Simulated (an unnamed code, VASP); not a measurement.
**One calculation of BiB2As, two programs**

INCAR

```
PREC     = Accurate       # precision mode
ENCUT    = 520            # plane-wave cutoff, eV
EDIFF    = 1E-6           # SCF threshold, eV
ISMEAR   = 0              # smearing method
SIGMA    = 0.01           # smearing width, eV
LREAL    = False          # projectors in reciprocal space
LASPH    = True           # aspherical terms in the spheres
NELM     = 100            # most SCF steps
ALGO     = Normal         # electronic algorithm
ISIF     = 2              # what is computed and relaxed
LWAVE    = False          # write WAVECAR
LCHARG   = False          # write CHGCAR
GGA      = PE             # functional
NBANDS   = 21             # bands
```

The input KPOINTS:

```
regular mesh
0
Gamma
  6 6 4
```

File POSCAR:

```
BiB2As
1.0
    3.6698600082      0.0000000000      0.0000000000
    0.0000000000      3.6698600082      0.0000000000
    0.0000000000      0.0000000000      5.2517444523
As B Bi
1 2 1
Direct
    0.0000000000      0.0000000000      0.0000000000
    0.0000000000      0.5000000000      0.7809883198
    0.5000000000      0.0000000000      0.2190116802
    0.5000000000      0.5000000000      0.5000000000
```

Input for the unnamed code:

```yaml
crystal:
  lattice:
    - [3.6698600082, 0.0, 0.0]
    - [0.0, 3.6698600082, 0.0]
    - [0.0, 0.0, 5.2517444523]
  atoms:
    - { symbol: As, position: [0.0, 0.0, 0.0] }
    - { symbol: B, position: [0.0, 0.5, 0.7809883198] }
    - { symbol: Bi, position: [0.5, 0.5, 0.5] }
    - { symbol: B, position: [0.5, 0.0, 0.2190116802] }
kpoints:
  mp_grid: { grid: [6, 6, 4] }
hamiltonian:
  xc: pbe
scf:
  occupations: { method: fixed }
  n_extra_bands: 5
output:
  forces: true
  stress: true
  eigenvalues: true
```

Alike in both runs: task single point; functional PBE; k mesh 6 × 6 × 4; no spin polarisation.

```csv
,VASP,unnamed code
version,VASP 6.6.1,unnamed code
potentials or method,"VASP PAW PBE potentials, release 64 (As, B, Bi_d)","plane waves, PAW"
plane-wave cutoff (eV),520,420
occupations,"gaussian, width 0.01 eV",fixed
valence electrons in the cell,26,36
```

VASP gave:

```
gap on the k mesh at the Fermi level (eV) : 0.36
pressure (GPa)                            : -2.6
rms of the force components (eV/Å)        : 0.026
```

Which values does the unnamed code return?

gap on the k mesh at the Fermi level (eV): 0.37; pressure (GPa): -2.7; rms of the force components (eV/Å): 0.017.

VASP's potentials hold 26 valence electrons a cell and the unnamed code's 36, so a difference there can come from the potentials and not from the codes.

Neither program's run includes spin-orbit coupling.

Run times:

|  | unnamed code | VASP |
| --- | --- | --- |
| wall time | 2.9 s | not given |
| run on | 2 threads | 1 core |
| processor | Arm Neoverse V1 | Intel Xeon 6975P-C (Granite Rapids) |
| launch command | `dft run input.yaml --threads 2 --pin off --max-ram 2764MiB --backend cpu --events-out ev --progress --plain --runs-dir out` | `mpirun -np 1 vasp_std > vasp.out` |

Each time is that of a single run on a host shared with other jobs, which can slow it. A run may also have computed things that aren't shown. The unnamed code was a development build. These times show the scale of the cost.
